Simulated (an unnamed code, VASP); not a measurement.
Two plane-wave programs on SrAlMo4

```
Sr Al Mo
1.0
     4.61980    0.00000    0.00000
     0.00000    4.61980    0.00000
     0.00000    0.00000    7.26479
Sr Al Mo
1 1 4
Direct
  0.00000 0.00000 0.00000
  0.50000 0.50000 0.50000
  0.50000 0.00000 0.00000
  0.00000 0.50000 0.00000
  0.00000 0.00000 0.35943
  0.00000 0.00000 0.64057
```

Alike in both runs: functional PBE; k mesh 4 × 4 × 4; occupations gaussian, width 0.1 eV; no spin polarisation.

The unnamed code relaxed the structure, and its values are those at the end. VASP's run is a single point on that final structure, the one shown.

|  | VASP | unnamed code |
| --- | --- | --- |
| version | VASP 6.6.1 | unnamed code |
| potentials or method | VASP PAW PBE potentials, release 64 (Sr_sv, Al, Mo_sv) | scalar-relativistic, plane waves, PAW |
| plane-wave cutoff (eV) | 520 | 420 |
| valence electrons in the cell | 69 | 69 |

```csv
,VASP,unnamed code,unnamed code less VASP
gap on the k mesh at the Fermi level (eV),none,none,-
pressure (GPa),1.4,-0.1,-1.57
rms of the force components (eV/Å),0.147,0.001,-0.1461
```

A gap of «none» marks a metal or a gap that the smearing closes. One of these differences is far larger than is usual between the two programs; its cause wasn't traced.

Time and hardware:

- unnamed code: 77 s of wall time on 1 thread of a virtual AMD Turin (Zen 5), started by `dft run input.yaml --threads 1 --pin off --max-ram 2560MiB --backend cpu --events-out ev --progress --plain --runs-dir out`.

Each run was timed once on a shared host, so it is rough. The unnamed code's time covers its whole relaxation, of 14 steps. The unnamed code was a development build. These times show the scale of the cost.
